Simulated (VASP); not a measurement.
# Zn (Pm-3m) in VASP: single point with PBE

Aim: the single point of Zn with PBE.

Program: VASP 6.6.1. These are calculated values, not measurements. Logs are shortened: lines on timing, memory, paths and dates and some standing lists are left out, and cuts for length are marked.

## Step 1: The cell of the first run

It takes space group Pm-3m (No. 221, cubic). The conventional cell has a = 3.771 Å, b = 3.771 Å, c = 3.771 Å, α = 90.00°, β = 90.00°, γ = 90.00°. Zn (site symmetry 4/mmm) has 8 Zn at 2.67 Å within 3.5 Å.

This isn't the form of Zn at room conditions, which is hcp.

## Step 2: Single point, PBE

File POSCAR:

```
Zn
1.0
    3.7711256791      0.0000000000      0.0000000000
    0.0000000000      3.7711256791      0.0000000000
    0.0000000000      0.0000000000      3.7711256791
Zn
3
Direct
    0.0000000000      0.5000000000      0.5000000000
    0.5000000000      0.0000000000      0.5000000000
    0.5000000000      0.5000000000      0.0000000000
```

File INCAR.step1:

```
ALGO     = Normal         # electronic algorithm
EDIFF    = 1E-6           # SCF threshold, eV
ENCUT    = 400            # plane-wave cutoff, eV
GGA      = PE             # functional
GGA_COMPAT= F            
ISIF     = 2              # what is computed and relaxed
ISMEAR   = 0              # smearing method
LASPH    = T              # aspherical terms in the spheres
LCHARG   = T              # write CHGCAR
LORBIT   = 11             # projections on sites
LREAL    = F              # projectors in reciprocal space
LWAVE    = F              # write WAVECAR
NBANDS   = 25             # bands
NEDOS    = 2001           # points of the DOS
NELM     = 120            # most SCF steps
PREC     = Accurate       # precision mode
SIGMA    = 0.1            # smearing width, eV
```

File KPOINTS.step1:

```
k-points
0
Gamma
  12 12 12
```

File INCAR.step2:

```
ALGO     = Normal         # electronic algorithm
EDIFF    = 1E-6           # SCF threshold, eV
ENCUT    = 400            # plane-wave cutoff, eV
GGA      = PE             # functional
GGA_COMPAT= F            
ICHARG   = 11             # starting density
ISIF     = 2              # what is computed and relaxed
ISMEAR   = -5             # smearing method
LASPH    = T              # aspherical terms in the spheres
LCHARG   = F              # write CHGCAR
LORBIT   = 11             # projections on sites
LREAL    = F              # projectors in reciprocal space
LWAVE    = F              # write WAVECAR
NEDOS    = 1001           # points of the DOS
NELM     = 120            # most SCF steps
PREC     = Accurate       # precision mode
SIGMA    = 0.1            # smearing width, eV
```

File KPOINTS.step2:

```
k-points
0
Gamma
  18 18 18
```

Potentials or basis: VASP PAW PBE potentials, release 64 (Zn).

Started as:

```sh
$ cat potpaw_PBE.64/Zn/POTCAR > POTCAR
$ cp INCAR.step1 INCAR
$ cp KPOINTS.step1 KPOINTS
$ mpirun -np 1 vasp_std > vasp.out
$ cp INCAR.step2 INCAR
$ cp KPOINTS.step2 KPOINTS
$ mpirun -np 1 vasp_std > vasp.out
```

OUTCAR:

```text
EDIFF = 1E-6
   ENCUT = 400
   GGA = PE
   ICHARG = 11
   ISIF = 2
   ISMEAR = -5
   LASPH = T
   LORBIT = 11
   LREAL = F
   NELM = 120
   PREC = Accurate

 ion  position               nearest neighbor table
   1  0.000  0.500  0.500-   2 2.67   3 2.67   3 2.67   2 2.67   2 2.67   3 2.67   3 2.67   2 2.67

   2  0.500  0.000  0.500-   1 2.67   3 2.67   3 2.67   1 2.67   3 2.67   3 2.67   1 2.67   1 2.67

   3  0.500  0.500  0.000-   1 2.67   2 2.67   1 2.67   2 2.67   2 2.67   2 2.67   1 2.67   1 2.67

  LATTYP: Found a simple cubic cell.
 ALAT       =     3.7711256791

  Lattice vectors:

 A1 = (   3.7711256791,   0.0000000000,   0.0000000000)
 A2 = (   0.0000000000,   3.7711256791,   0.0000000000)
 A3 = (   0.0000000000,   0.0000000000,   3.7711256791)

Analysis of symmetry for initial positions (statically):
=====================================================================
 Subroutine PRICEL returns:
 Original cell was already a primitive cell.

 Routine SETGRP: Setting up the symmetry group for a
 simple cubic supercell.

 Subroutine GETGRP returns: Found 48 space group operations
 (whereof 48 operations were pure point group operations)
 out of a pool of 48 trial point group operations.

The static configuration has the point symmetry O_h .

Analysis of symmetry for dynamics (positions and initial velocities):
=====================================================================
 Subroutine PRICEL returns:
 Original cell was already a primitive cell.

 Routine SETGRP: Setting up the symmetry group for a
 simple cubic supercell.

 Subroutine GETGRP returns: Found 48 space group operations
 (whereof 48 operations were pure point group operations)
 out of a pool of 48 trial point group operations.

The dynamic configuration has the point symmetry O_h .

 Subroutine INISYM returns: Found 48 space group operations
 (whereof 48 operations are pure point group operations),
 and found     1 'primitive' translations

----------------------------------------------------------------------------------------

                                     Primitive cell

  volume of cell :      53.6306

  direct lattice vectors                    reciprocal lattice vectors
     3.771125679  0.000000000  0.000000000     0.265172812  0.000000000  0.000000000
     0.000000000  3.771125679  0.000000000     0.000000000  0.265172812  0.000000000
     0.000000000  0.000000000  3.771125679     0.000000000  0.000000000  0.265172812

  length of vectors
     3.771125679  3.771125679  3.771125679     0.265172812  0.265172812  0.265172812

  position of ions in fractional coordinates (direct lattice)
     0.000000000  0.500000000  0.500000000
     0.500000000  0.000000000  0.500000000
     0.500000000  0.500000000  0.000000000

  ion indices of the primitive-cell ions
   primitive index   ion index
                 1           1
                 2           2
                 3           3

----------------------------------------------------------------------------------------

 KPOINTS: k-points

Automatic generation of k-mesh.
 Grid dimensions read from file:
 generate k-points for:   18   18   18

 Generating k-lattice:

  Cartesian coordinates                     Fractional coordinates (reciprocal lattice)
     0.014731823  0.000000000  0.000000000     0.055555556  0.000000000  0.000000000
     0.000000000  0.014731823  0.000000000     0.000000000  0.055555556  0.000000000
     0.000000000  0.000000000  0.014731823     0.000000000  0.000000000  0.055555556

  Length of vectors
     0.014731823  0.014731823  0.014731823

  Shift w.r.t. Gamma in fractional coordinates (k-lattice)
     0.000000000  0.000000000  0.000000000

 TETIRR: Found   2900 inequivalent tetrahedra from    34992

 Subroutine IBZKPT returns following result:
 ===========================================

 Found    220 irreducible k-points:

 Following reciprocal coordinates:
            Coordinates               Weight
  0.000000  0.000000  0.000000      1.000000
  0.055556  0.000000  0.000000      6.000000
  0.111111  0.000000  0.000000      6.000000
  0.166667  0.000000  0.000000      6.000000
  0.222222  0.000000  0.000000      6.000000
  0.277778  0.000000  0.000000      6.000000
[... 16 lines left out ...]
  0.277778  0.111111  0.000000     24.000000
  0.333333  0.111111  0.000000     24.000000
 [... further k-points ...]
   k-points           NKPTS =    220   k-points in BZ     NKDIM =    220   number of bands    NBANDS=     22
   number of dos      NEDOS =   1001   number of ions     NIONS =      3
   total plane-waves  NPLWV =  21952
   dimension x,y,z NGX =    28 NGY =   28 NGZ =   28
   dimension x,y,z NGXF=    56 NGYF=   56 NGZF=   56
   ions per type =               3
   NGX,Y,Z   is equivalent  to a cutoff of  12.34, 12.34, 12.34 a.u.
   NGXF,Y,Z  is equivalent  to a cutoff of  24.69, 24.69, 24.69 a.u.
 SYSTEM =  unknown system
   PREC   = accura    normal or accurate (medium, high low for compatibility)
   ISTART =      0    job   : 0-new  1-cont  2-samecut
   ICHARG =     11    charge: 1-file 2-atom 10-const
   ISPIN  =      1    spin polarized calculation?
   LNONCOLLINEAR =      F non collinear calculations
   LSORBIT =      F    spin-orbit coupling
   LASPH  =      T    aspherical Exc in radial PAW
   ENCUT  =  400.0 eV  29.40 Ry    5.42 a.u.   6.15  6.15  6.15*2*pi/ulx,y,z
   NELM   =    120;   NELMIN=  2; NELMDL=  0     # of ELM steps
   EDIFF  = 0.1E-05   stopping-criterion for ELM
   LREAL  =      F    real-space projection
   EDIFFG = 0.1E-04   stopping-criterion for IOM
   NSW    =      0    number of steps for IOM
   IBRION =     -1    ionic relax: 0-MD 1-quasi-New 2-CG
   NFREE  =      0    steps in history (QN), initial steepest desc. (CG)
   ISIF   =      2    stress and relaxation
   ISYM   =      2    0-nonsym 1-usesym 2-fastsym
   POTIM  = 0.5000    time-step for ionic-motion
   TEBEG  =    0.0;   TEEND  =   0.0 temperature during run
   PSTRESS=    0.0 pullay stress
   NELECT =      36.0000    total number of electrons
   NUPDOWN=      -1.0000    fix difference up-down
   EMIN   =  10.00;   EMAX   =-10.00  energy-range for DOS
   EFERMI =   0.00;   METHOD = LEGACY
   ISMEAR =    -5;   SIGMA  =   0.10  broadening in eV -4-tet -1-fermi 0-gaus
   EFERMI_NEDOS =   21; number of points for ismear=-14 and -15
   IALGO  =     38    algorithm
   IMIX   =      4    mixing-type and parameters
     AMIX     =   0.40;   BMIX     =  1.00
     AMIX_MAG =   1.60;   BMIX_MAG =  1.00
  volume/ion in A,a.u.               =      17.88       120.64
  Fermi-wavevector in a.u.,A,eV,Ry     =   1.433413  2.708758 27.955519  2.054673
  Thomas-Fermi vector in A             =   2.552934
   LORBIT       =     11    0 simple, 1 ext, 2 COOP (PROOUT), +10 PAW based schemes
   GGA     = PE    functional components
   LHFCALC =     F    Hartree Fock is set to
   AEXX    =    0.0000 exact exchange contribution
   IVDW    =     0    specifies the selected vdW correction
   LEPSILON=     F    determine dielectric tensor
   LRPA    =     F    only Hartree local field effects (RPA)
 non-spin polarized calculation
 Fermi weights with tetrahedron method with Bloechl corrections
  energy-cutoff  :      400.00
  volume of cell :       53.63
 maximum number of plane-waves:       992
 NGX is ok and might be reduce to    28

 number of electron      36.0000072 magnetization

 Free energy of the ion-electron system (eV)
  ---------------------------------------------------
  ext. energy  EPLUGINS =         0.00000000
  ---------------------------------------------------
  free energy    TOTEN  =        -2.83892470 eV

  energy without entropy =       -2.83892470  energy(sigma->0) =       -2.83892470

 E-fermi :   1.8505     XC(G=0): -10.5841

 val. band max:        1.9348264352   @ k =   0.4444   0.4444   0.4444
 cond. band min:       1.8222801329   @ k =   0.5000   0.3333   0.0000
 fundamental gap:     -0.1125463022
 Fermi energy:         1.8504840700

 k-point     1 :       0.0000    0.0000    0.0000
  band No.  band energies     occupation
      1      -7.6713      2.00000
      2      -6.1623      2.00000
      3      -6.1412      2.00000
      4      -6.1412      2.00000
      5      -6.1412      2.00000
      6      -5.9214      2.00000
[... 14 lines left out ...]
     21       4.9487      0.00000
     22       7.6263      0.00000

 k-point     2 :       0.0556    0.0000    0.0000
  band No.  band energies     occupation
      1      -7.6421      2.00000
      2      -6.1511      2.00000
      3      -6.1392      2.00000
      4      -6.1348      2.00000
      5      -6.1348      2.00000
      6      -5.9196      2.00000
[... 14 lines left out ...]
     21       5.3226      0.00000
     22       7.7548      0.00000

 k-point     3 :       0.1111    0.0000    0.0000
  band No.  band energies     occupation
      1      -7.5559      2.00000
      2      -6.1324      2.00000
      3      -6.1176      2.00000
      4      -6.1144      2.00000
      5      -6.1144      2.00000
      6      -5.9125      2.00000
[... 14 lines left out ...]
     21       5.9704      0.00000
     22       8.1988      0.00000
[... 476 lines left out ...]
 k-point    23 :       0.2778    0.1111    0.0000
  band No.  band energies     occupation
      1      -6.9312      2.00000
      2      -6.0777      2.00000
      3      -5.9711      2.00000
      4      -5.9551      2.00000
      5      -5.9253      2.00000
      6      -5.7361      2.00000
[... 14 lines left out ...]
     21       7.6276      0.00000
     22       8.1574      0.00000

 k-point    24 :       0.3333    0.1111    0.0000
  band No.  band energies     occupation
      1      -6.7308      2.00000
      2      -6.0618      2.00000
      3      -5.9127      2.00000
      4      -5.9077      2.00000
      5      -5.8872      2.00000
      6      -5.6561      2.00000
[... 14 lines left out ...]
     21       6.9586      0.00000
     22       8.4857      0.00000

 [... further k-points ...]

------------------------ aborting loop because EDIFF is reached ----------------------------------------

  FORCE on cell =-STRESS in cart. coord.  units (eV):
  Direction    XX          YY          ZZ          XY          YZ          ZX
  --------------------------------------------------------------------------------------
  -------------------------------------------------------------------------------------
  Total       -0.2644059     -0.2644059     -0.2644059     -0.0000000      0.0000000      0.0000000
  in kB       -7.8989373     -7.8989373     -7.8989373     -0.0000000      0.0000000      0.0000000
  external PRESSURE =      -7.8989373 kB  Pullay stress =       0.0000000 kB

 VOLUME and BASIS-vectors are now :
 -----------------------------------------------------------------------------
  energy-cutoff  :      400.00
  volume of cell :       53.63
      direct lattice vectors                 reciprocal lattice vectors
     3.771125679  0.000000000  0.000000000     0.265172812  0.000000000  0.000000000
     0.000000000  3.771125679  0.000000000     0.000000000  0.265172812  0.000000000
     0.000000000  0.000000000  3.771125679     0.000000000  0.000000000  0.265172812

 POSITION                                       TOTAL-FORCE (eV/Angst)
 -----------------------------------------------------------------------------------
      0.00000      1.88556      1.88556         0.000000      0.000000      0.000000
      1.88556      0.00000      1.88556         0.000000      0.000000      0.000000
      1.88556      1.88556      0.00000         0.000000      0.000000      0.000000
 -----------------------------------------------------------------------------------
    total drift:                               -0.000000      0.000000      0.000000

  FREE ENERGIE OF THE ION-ELECTRON SYSTEM (eV)
  ---------------------------------------------------
  free  energy   TOTEN  =        -2.8389247039 eV

  energy  without entropy=       -2.8389247039  energy(sigma->0) =       -2.83892470

 total charge

# of ion       s       p       d       tot
------------------------------------------
    1        0.647   0.387   9.716  10.750
    2        0.647   0.387   9.716  10.750
    3        0.647   0.387   9.716  10.750
--------------------------------------------------
tot          1.940   1.161  29.148  32.250
```

Wall time 2.5 min (1 thread of Intel Xeon (Emerald Rapids), shared host); peak memory 0.26 GiB.

Results:

```
Valence electrons inside the program's atomic spheres : Zn 10.75
```

Caveat: the highest band is partly filled, so the run has too few bands.
